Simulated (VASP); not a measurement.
# Sn (Fd-3m) in VASP: a series of runs

Sn is run at these levels: PBEsol; tasks: single point, relaxation of cell and atoms.

Program: VASP 6.6.1. These are calculated values, not measurements. Logs are shortened: lines on timing, memory, paths and dates and some standing lists are left out, and cuts for length are marked.

### Step 1. The cell of the first run

Symmetry: Fd-3m, No. 227, cubic system. The conventional cell has a = 6.543 Å, b = 6.543 Å, c = 6.543 Å, α = 90.00°, β = 90.00°, γ = 90.00°. Within 3.7 Å of Sn (site symmetry -43m) lie 4 Sn at 2.83 Å.

This isn't the form of Sn at room conditions, which is tetragonal (white tin).

### Step 2. Single point, PBEsol

Input file INCAR:

```
ALGO = Normal
EDIFF = 1E-6
ENCUT = 500
GGA = PS
GGA_COMPAT = F
ISIF = 2
ISMEAR = -1
LASPH = T
LCHARG = F
LREAL = F
LWAVE = F
NBANDS = 21
NELM = 120
PREC = Accurate
SIGMA = 0.05
```

Input file KPOINTS:

```
k-points
0
Gamma
  6 6 6
```

Input file POSCAR:

```
Sn
1.0
    0.0000000000      3.2713387455      3.2713387455
    3.2713387455      0.0000000000      3.2713387455
    3.2713387455      3.2713387455      0.0000000000
Sn
2
Direct
    0.0000000000      0.0000000000      0.0000000000
    0.2500000000      0.2500000000      0.2500000000
```

Potentials or basis: VASP PAW PBE potentials, release 64 (Sn_d).

The run is started by

```
$ cat potpaw_PBE.64/Sn_d/POTCAR > POTCAR
$ mpirun -np 1 vasp_std > vasp.out
```

OUTCAR:

```text
EDIFF = 1E-6
   ENCUT = 500
   GGA = PS
   ISIF = 2
   ISMEAR = -1
   LASPH = T
   LREAL = F
   NELM = 120
   PREC = Accurate

 ion  position               nearest neighbor table
   1  0.000  0.000  0.000-   2 2.83   2 2.83   2 2.83   2 2.83
   2  0.250  0.250  0.250-   1 2.83   1 2.83   1 2.83   1 2.83

  LATTYP: Found a face centered cubic cell.
 ALAT       =     6.5426774910

  Lattice vectors:

 A1 = (   0.0000000000,   3.2713387455,   3.2713387455)
 A2 = (   3.2713387455,   0.0000000000,   3.2713387455)
 A3 = (   3.2713387455,   3.2713387455,   0.0000000000)

Analysis of symmetry for initial positions (statically):
=====================================================================
 Subroutine PRICEL returns:
 Original cell was already a primitive cell.

 Routine SETGRP: Setting up the symmetry group for a
 face centered cubic supercell.

 Subroutine GETGRP returns: Found 48 space group operations
 (whereof 24 operations were pure point group operations)
 out of a pool of 48 trial point group operations.

The static configuration has the point symmetry T_d .
 The point group associated with its full space group is O_h .

Analysis of symmetry for dynamics (positions and initial velocities):
=====================================================================
 Subroutine PRICEL returns:
 Original cell was already a primitive cell.

 Routine SETGRP: Setting up the symmetry group for a
 face centered cubic supercell.

 Subroutine GETGRP returns: Found 48 space group operations
 (whereof 24 operations were pure point group operations)
 out of a pool of 48 trial point group operations.

The dynamic configuration has the point symmetry T_d .
 The point group associated with its full space group is O_h .

 Subroutine INISYM returns: Found 48 space group operations
 (whereof 24 operations are pure point group operations),
 and found     1 'primitive' translations

----------------------------------------------------------------------------------------

                                     Primitive cell

  volume of cell :      70.0175

  direct lattice vectors                    reciprocal lattice vectors
     0.000000000  3.271338746  3.271338746    -0.152842625  0.152842625  0.152842625
[... 70 lines left out ...]
   ICHARG =      2    charge: 1-file 2-atom 10-const
   ISPIN  =      1    spin polarized calculation?
   LNONCOLLINEAR =      F non collinear calculations
   LSORBIT =      F    spin-orbit coupling
   LASPH  =      T    aspherical Exc in radial PAW
   ENCUT  =  500.0 eV  36.75 Ry    6.06 a.u.   8.43  8.43  8.43*2*pi/ulx,y,z
   NELM   =    120;   NELMIN=  2; NELMDL= -5     # of ELM steps
   EDIFF  = 0.1E-05   stopping-criterion for ELM
   LREAL  =      F    real-space projection
   EDIFFG = 0.1E-04   stopping-criterion for IOM
   NSW    =      0    number of steps for IOM
   IBRION =     -1    ionic relax: 0-MD 1-quasi-New 2-CG
   NFREE  =      0    steps in history (QN), initial steepest desc. (CG)
   ISIF   =      2    stress and relaxation
   ISYM   =      2    0-nonsym 1-usesym 2-fastsym
   POTIM  = 0.5000    time-step for ionic-motion
   TEBEG  =    0.0;   TEEND  =   0.0 temperature during run
   PSTRESS=    0.0 pullay stress
   NELECT =      28.0000    total number of electrons
   NUPDOWN=      -1.0000    fix difference up-down
   EMIN   =  10.00;   EMAX   =-10.00  energy-range for DOS
   EFERMI =   0.00;   METHOD = LEGACY
   ISMEAR =    -1;   SIGMA  =   0.05  broadening in eV -4-tet -1-fermi 0-gaus
   EFERMI_NEDOS =   21; number of points for ismear=-14 and -15
   IALGO  =     38    algorithm
   IMIX   =      4    mixing-type and parameters
     AMIX     =   0.40;   BMIX     =  1.00
     AMIX_MAG =   1.60;   BMIX_MAG =  1.00
  volume/ion in A,a.u.               =      35.01       236.25
  Fermi-wavevector in a.u.,A,eV,Ry     =   1.206124  2.279244 19.792876  1.454735
  Thomas-Fermi vector in A             =   2.341800
   LORBIT       =      0    0 simple, 1 ext, 2 COOP (PROOUT), +10 PAW based schemes
   GGA     = PS    functional components
   LHFCALC =     F    Hartree Fock is set to
   AEXX    =    0.0000 exact exchange contribution
   IVDW    =     0    specifies the selected vdW correction
   LEPSILON=     F    determine dielectric tensor
   LRPA    =     F    only Hartree local field effects (RPA)
 non-spin polarized calculation
  energy-cutoff  :      500.00
  volume of cell :       70.02
 maximum number of plane-waves:      1807
 NGX is ok and might be reduce to    36
   NGX = 17   NGY = 17   NGZ = 17

 number of electron      27.9999986 magnetization

 Free energy of the ion-electron system (eV)
  ---------------------------------------------------
  ext. energy  EPLUGINS =         0.00000000
  ---------------------------------------------------
  free energy    TOTEN  =        -8.43139981 eV

  energy without entropy =       -8.42907308  energy(sigma->0) =       -8.43023644

 E-fermi :   5.1257     XC(G=0):  -8.9541

 val. band max:        4.8981015797   @ k =   0.1667   0.0000   0.0000
 cond. band min:       5.1308495828   @ k =   0.5000   0.0000   0.0000
 fundamental gap:      0.2327480031
 Fermi energy:         5.1256951653

 k-point     1 :       0.0000    0.0000    0.0000
  band No.  band energies     occupation
      1     -16.3088      2.00000
      2     -16.3088      2.00000
      3     -16.3088      2.00000
      4     -16.2520      2.00000
      5     -16.2520      2.00000
      6     -15.9598      2.00000
[... 373 lines left out ...]
     20      14.1099      0.00000
     21      15.3294      0.00000

------------------------ aborting loop because EDIFF is reached ----------------------------------------

  FORCE on cell =-STRESS in cart. coord.  units (eV):
  Direction    XX          YY          ZZ          XY          YZ          ZX
  --------------------------------------------------------------------------------------
  -------------------------------------------------------------------------------------
  Total       -0.0230833     -0.0230833     -0.0230833      0.0000000      0.0000000      0.0000000
  in kB       -0.5282046     -0.5282046     -0.5282046      0.0000000      0.0000000      0.0000000
  external PRESSURE =      -0.5282046 kB  Pullay stress =       0.0000000 kB

 VOLUME and BASIS-vectors are now :
 -----------------------------------------------------------------------------
  energy-cutoff  :      500.00
  volume of cell :       70.02
      direct lattice vectors                 reciprocal lattice vectors
     0.000000000  3.271338746  3.271338746    -0.152842625  0.152842625  0.152842625
     3.271338746  0.000000000  3.271338746     0.152842625 -0.152842625  0.152842625
     3.271338746  3.271338746  0.000000000     0.152842625  0.152842625 -0.152842625

 POSITION                                       TOTAL-FORCE (eV/Angst)
 -----------------------------------------------------------------------------------
      0.00000      0.00000      0.00000        -0.000000     -0.000000     -0.000000
      1.63567      1.63567      1.63567         0.000000      0.000000      0.000000
 -----------------------------------------------------------------------------------
    total drift:                                0.000000      0.000000      0.000000

  FREE ENERGIE OF THE ION-ELECTRON SYSTEM (eV)
  ---------------------------------------------------
  free  energy   TOTEN  =        -8.4313998082 eV

  energy  without entropy=       -8.4290730799  energy(sigma->0) =       -8.43023644
```

OSZICAR:

```text
N       E                     dE             d eps       ncg     rms          rms(c)
DAV:   1     0.227513149825E+03    0.22751E+03   -0.14255E+04   687   0.184E+03
DAV:   2     0.169534677939E+02   -0.21056E+03   -0.20635E+03   677   0.447E+02
DAV:   3    -0.766858179127E+01   -0.24622E+02   -0.24471E+02   767   0.141E+02
DAV:   4    -0.849803011631E+01   -0.82945E+00   -0.82871E+00   767   0.290E+01
DAV:   5    -0.853185547653E+01   -0.33825E-01   -0.33825E-01   964   0.541E+00    0.318E+00
DAV:   6    -0.846318813898E+01    0.68667E-01   -0.42023E-02   910   0.269E+00    0.180E+00
DAV:   7    -0.843006363199E+01    0.33125E-01   -0.51836E-02   799   0.247E+00    0.166E-01
DAV:   8    -0.843109083979E+01   -0.10272E-02   -0.70563E-03   742   0.953E-01    0.558E-02
DAV:   9    -0.843139021898E+01   -0.29938E-03   -0.37907E-04   782   0.134E-01    0.974E-03
DAV:  10    -0.843139777866E+01   -0.75597E-05   -0.18498E-05   898   0.383E-02    0.556E-03
DAV:  11    -0.843139988341E+01   -0.21047E-05   -0.34970E-06   614   0.962E-03    0.686E-04
DAV:  12    -0.843139980824E+01    0.75170E-07   -0.12008E-07   481   0.399E-03
   1 F= -.84313998E+01 E0= -.84302364E+01  d E =-.232673E-02
```

Run time: 18 s. Hardware: 1 thread of Intel Xeon Platinum 8375C at 2.90GHz (Ice Lake), shared host; peak memory 0.2 GiB.

What came out:

| Item | Value |
| --- | --- |
| Free energy | -8.4314 eV |
| Pressure | -0.1 GPa |
| Band gap on the k mesh | zero (bands 14 and 15 overlap by 0.20 eV) |

Caveat: the PAW data sets were made with another functional, which shifts forces and pressure a little; spin-orbit coupling is left out, which moves the levels of the heavy elements.

### Step 3. Relaxation of cell and atoms, PBEsol

This run uses another cell than the first one, of 33.80 Å³/atom.

Input file INCAR:

```
PREC = Accurate
ENCUT = 500
EDIFF = 1E-7
ISMEAR = -1
SIGMA = 0.05
LREAL = False
LASPH = True
NELM = 120
ALGO = Normal
ISIF = 3
LWAVE = False
LCHARG = False
GGA = PS
IBRION = 2
NSW = 80
EDIFFG = -0.03
GGA_COMPAT = False
NELMIN = 4
```

Input file KPOINTS:

```
regular mesh
0
Gamma
  6 6 6
```

Input file POSCAR:

```
Sn
1.0
    0.0000000000      3.2333000000      3.2333000000
    3.2333000000      0.0000000000      3.2333000000
    3.2333000000      3.2333000000      0.0000000000
Sn
2
Direct
    0.0000000000      0.0000000000      0.0000000000
    0.2500000000      0.2500000000      0.2500000000
```

Potentials or basis: VASP PAW PBE potentials, release 64 (Sn_d).

The run is started by

```
$ cat potpaw_PBE.64/Sn_d/POTCAR > POTCAR
$ mpirun -np 1 vasp_std > vasp.out
```

OUTCAR:

```text
PREC = Accurate
   ENCUT = 500
   EDIFF = 1E-7
   ISMEAR = -1
   LREAL = False
   LASPH = True
   NELM = 120
   ISIF = 3
   GGA = PS
   IBRION = 2
   NSW = 80
   EDIFFG = -0.03
   NELMIN = 4

 ion  position               nearest neighbor table
   1  0.000  0.000  0.000-   2 2.80   2 2.80   2 2.80   2 2.80
   2  0.250  0.250  0.250-   1 2.80   1 2.80   1 2.80   1 2.80

  LATTYP: Found a face centered cubic cell.
 ALAT       =     6.4666000000

  Lattice vectors:

 A1 = (   0.0000000000,   3.2333000000,   3.2333000000)
 A2 = (   3.2333000000,   0.0000000000,   3.2333000000)
 A3 = (   3.2333000000,   3.2333000000,   0.0000000000)

[... 173 lines left out ...]
  Direction    XX          YY          ZZ          XY          YZ          ZX
  --------------------------------------------------------------------------------------
  -------------------------------------------------------------------------------------
  Total        0.6472488      0.6472488      0.6472488     -0.0000000      0.0000000     -0.0000000
  in kB       15.3395930     15.3395930     15.3395930     -0.0000000      0.0000000     -0.0000000
  external PRESSURE =      15.3395930 kB  Pullay stress =       0.0000000 kB
[... 59 lines left out ...]
--------------------------------------- Ionic step        3  -------------------------------------------

 number of electron      27.9999986 magnetization

 Free energy of the ion-electron system (eV)
  ---------------------------------------------------
  ext. energy  EPLUGINS =         0.00000000
  ---------------------------------------------------
  free energy    TOTEN  =        -8.43072450 eV

  energy without entropy =       -8.42841539  energy(sigma->0) =       -8.42956994

 E-fermi :   5.1386     XC(G=0):  -8.9588

 val. band max:        4.9086222678   @ k =   0.1667   0.0000   0.0000
 cond. band min:       5.1441407102   @ k =   0.5000   0.0000   0.0000
 fundamental gap:      0.2355184425
 Fermi energy:         5.1385981591

 k-point     1 :       0.0000    0.0000    0.0000
  band No.  band energies     occupation
      1     -16.2998      2.00000
      2     -16.2998      2.00000
      3     -16.2998      2.00000
      4     -16.2428      2.00000
      5     -16.2428      2.00000
      6     -15.9497      2.00000
[... 354 lines left out ...]
  FREE ENERGIE OF THE ION-ELECTRON SYSTEM (eV)
  ---------------------------------------------------
  free  energy   TOTEN  =        -8.4307244976 eV

  energy  without entropy=       -8.4284153917  energy(sigma->0) =       -8.42956994

 reached required accuracy - stopping structural energy minimisation
```

CONTCAR:

```text
Sn
   1.00000000000000
    -0.0000000000000000    3.2701522912316023    3.2701522912316023
     3.2701522912316023   -0.0000000000000000    3.2701522912316023
     3.2701522912316023    3.2701522912316023   -0.0000000000000000
  Sn
     2
Direct
     0.0000000000000000    0.0000000000000000    0.0000000000000000
     0.2500000000000000    0.2500000000000000    0.2500000000000000

  0.00000000E+00  0.00000000E+00  0.00000000E+00
  0.00000000E+00  0.00000000E+00  0.00000000E+00
```

It took 42 s on 1 thread of Intel Xeon Platinum 8375C at 2.90GHz (Ice Lake), shared host; peak memory 0.21 GiB.

What came out:

| Quantity | Value |
| --- | --- |
| Free energy | -8.4307 eV |
| Relaxed volume | 34.97 Å³/atom |
| Relaxed cell | a = 4.625 Å, b = 4.625 Å, c = 4.625 Å, α = 60.00°, β = 60.00°, γ = 60.00° |
| Space group after relaxing (to 0.1 Å) | Fd-3m (No. 227) |
| Energy gained by relaxing | 5.4 meV/atom |
| Ionic steps | 3 |
| Pressure after relaxing | 0.0 GPa |
| Band gap on the k mesh | zero (bands 14 and 15 overlap by 0.19 eV) |

The path:
```
step  energy change (eV)  largest force (eV/Å)  pressure (GPa)  volume (Å³)
   1              0.0000                0.0000            1.53        67.60
   2             -0.0094                0.0000           -0.49        70.82
   3             -0.0108                0.0000            0.00        69.94
```

Final structure:
```yaml
crystal:
  lattice:
    - [0.00000, 3.27015, 3.27015]
    - [3.27015, 0.00000, 3.27015]
    - [3.27015, 3.27015, 0.00000]
  atoms:
    - { symbol: Sn, position: [0.00000, 0.00000, 0.00000] }
    - { symbol: Sn, position: [0.25000, 0.25000, 0.25000] }
```

Levels at points of the mesh, in eV from the Fermi level:
| k point | band 12 | band 13 | band 14 | band 15 | band 16 | band 17 |
| --- | --- | --- | --- | --- | --- | --- |
| (0.00, 0.00, 0.00) | -0.74 | 0.20 | 0.20 | 0.20 | 2.26 | 2.26 |
| (0.50, 0.00, 0.00) | -6.12 | -0.97 | -0.97 | 0.01 | 3.31 | 3.31 |
| (0.50, 0.50, 0.00) | -7.34 | -2.28 | -2.28 | 0.90 | 0.90 | 7.67 |

Caveat: the PAW data sets were made with another functional, which shifts forces and pressure a little; spin-orbit coupling is left out, which moves the levels of the heavy elements. Zero-point motion and thermal expansion aren't in these numbers.

The gap in the log of VASP goes by the Fermi energy; the results here count the filled bands.